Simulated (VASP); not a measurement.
Input of a VASP 6.6.1 run:

The input INCAR:

```
SYSTEM = InSb
PREC = Accurate ; ENCUT = 400
EDIFF = 1E-6 ; ISMEAR = 0
SIGMA = 0.05 ; LREAL = .False.
LASPH = .True. ; NELM = 120
ALGO = Normal ; ISIF = 2
LWAVE = .False. ; LCHARG = .False.
LDIPOL = .True. ; IDIPOL = 3
DIPOL = 0.5 0.5 0.377 ; GGA = PE
IVDW = 12 ; NBANDS = 26
GGA_COMPAT = .False. ; NELMDL = -8
```

File KPOINTS:

```
regular mesh
0
Gamma
  6 6 1
  0 0 0
```

POSCAR

```
InSb
1.0
    4.6453220953      0.0000000000      0.0000000000
   -2.3226610477      4.0229669433      0.0000000000
    0.0000000000      0.0000000000     19.0491157136
In Sb
2 2
Direct
    0.3333333333      0.6666666667      0.2768925307
    0.0000000000      1.6666666667      0.5170379487
    0.6666666667      0.3333333333      0.2362314381
    0.3333333333      1.3333333333      0.4763768562
```

Potentials or basis: VASP PAW PBE potentials, release 64 (In_d, Sb).

The run is started by

```sh
$ cat potpaw_PBE.64/In_d/POTCAR potpaw_PBE.64/Sb/POTCAR > POTCAR
$ mpirun -np 1 vasp_std > vasp.out
```

Task: Estimate the largest force.

Result: 0.245 eV/Å.

Task: Predict the band gap on the k mesh.

Result: 0.16 eV.

Task: Predict the dispersion energy per atom.

Result: -0.195 eV.

Forces on the atoms (eV/Å):
```
In   0.003 -0.032  0.207
In   0.034 -0.033  0.010
Sb   0.062 -0.024 -0.012
Sb  -0.099  0.090 -0.206
```

Caveat: the cell differs from its parent crystal (layers slid over each other); spin-orbit coupling is left out, which moves the levels of the heavy elements.

Time and hardware: the PBE+D3(BJ) single point behind this (4 atoms in its input) took 1.7 min on one MPI rank of AMD EPYC 9R45 (Zen 5). The host was shared, so the time is rough.
